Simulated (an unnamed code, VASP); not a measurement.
Two plane-wave programs on TaAs

File INCAR:

```
PREC     = Accurate       # precision mode
ENCUT    = 500            # plane-wave cutoff, eV
EDIFF    = 1E-6           # SCF threshold, eV
ISMEAR   = 0              # smearing method
SIGMA    = 0.1            # smearing width, eV
LREAL    = F              # projectors in reciprocal space
LASPH    = T              # aspherical terms in the spheres
NELM     = 120            # most SCF steps
ALGO     = Normal         # electronic algorithm
ISIF     = 2              # what is computed and relaxed
LWAVE    = F              # write WAVECAR
LCHARG   = F              # write CHGCAR
GGA      = PS             # functional
NBANDS   = 42             # bands
GGA_COMPAT= F
```

KPOINTS

```
regular mesh
0
Gamma
  10 10 4
```

POSCAR

```
TaAs
1.0
    3.4287004765      0.0000000000      0.0000000000
    0.0000000000      3.4287004765      0.0000000000
    0.0000000000      0.0000000000     11.5822644257
Ta As
4 4
Direct
    0.0000000000      0.5000000000      0.7503132539
    0.5000000000      0.5000000000      0.0003132539
    0.5000000000      0.0000000000      0.2503132539
    0.0000000000      0.0000000000      0.5003132539
    0.5000000000      0.0000000000      0.8322861661
    0.0000000000      0.0000000000      0.0822861661
    0.0000000000      0.5000000000      0.3322861661
    0.5000000000      0.5000000000      0.5822861661
```

Input for the unnamed code:

```yaml
crystal:
  lattice:
    - [3.4287004765, 0.0, 0.0]
    - [0.0, 3.4287004765, 0.0]
    - [0.0, 0.0, 11.5822644257]
  atoms:
    - { symbol: Ta, position: [0.0, 0.5, 0.7503132539] }
    - { symbol: Ta, position: [0.5, 0.5, 0.0003132539] }
    - { symbol: Ta, position: [0.5, 0.0, 0.2503132539] }
    - { symbol: Ta, position: [0.0, 0.0, 0.5003132539] }
    - { symbol: As, position: [0.5, 0.0, 0.8322861661] }
    - { symbol: As, position: [0.0, 0.0, 0.0822861661] }
    - { symbol: As, position: [0.0, 0.5, 0.3322861661] }
    - { symbol: As, position: [0.5, 0.5, 0.5822861661] }
basis:
  ecutwfc: 420
kpoints:
  mp_grid: { grid: [10, 10, 4] }
hamiltonian:
  xc: pbesol
scf:
  occupations: { method: gaussian, width: 0.1 }
output:
  forces: true
  stress: true
  eigenvalues: true
```

Alike in both runs: task single point; functional PBEsol; k mesh 10 × 10 × 4; occupations gaussian, width 0.1 eV; no spin polarisation.

```csv
,VASP,unnamed code
version,VASP 6.6.1,unnamed code
potentials or method,"VASP PAW PBE potentials, release 64 (Ta_pv, As)","scalar-relativistic, plane waves, PAW"
plane-wave cutoff (eV),500,420
valence electrons in the cell,64,112
```

```tsv
	VASP	unnamed code	unnamed code less VASP
gap on the k mesh at the Fermi level (eV)	0.04	0.05	+0.011
least direct gap on the mesh (eV)	0.04	0.05	+0.011
pressure (GPa)	0.7	0.0	-0.67
traceless stress, the component that is largest in VASP (GPa)	0.06	0.17	+0.102
```

VASP's potentials were made for PBE, not for PBEsol. The functional is the same, so the differences come from potentials, cutoffs and numerics. VASP's potentials hold 64 valence electrons a cell and the unnamed code's 112, so a difference there can come from the potentials and not from the codes.

Neither program's run includes spin-orbit coupling.

Cost of the runs:

|  | unnamed code | VASP |
| --- | --- | --- |
| wall time | 42 s | not given |
| run on | 1 thread | 1 core |
| processor | Arm Neoverse V2 | virtual AMD Turin |
| launch command | `dft run input.yaml --threads 1 --pin off --max-ram 2560MiB --backend cpu --events-out ev --progress --plain --runs-dir out` | `mpirun -np 1 vasp_std > vasp.out` |

Each run was timed once on a host shared with other jobs, which can slow it. A run may also have computed things that aren't shown. The unnamed code was a development build. These times show the scale of the cost.
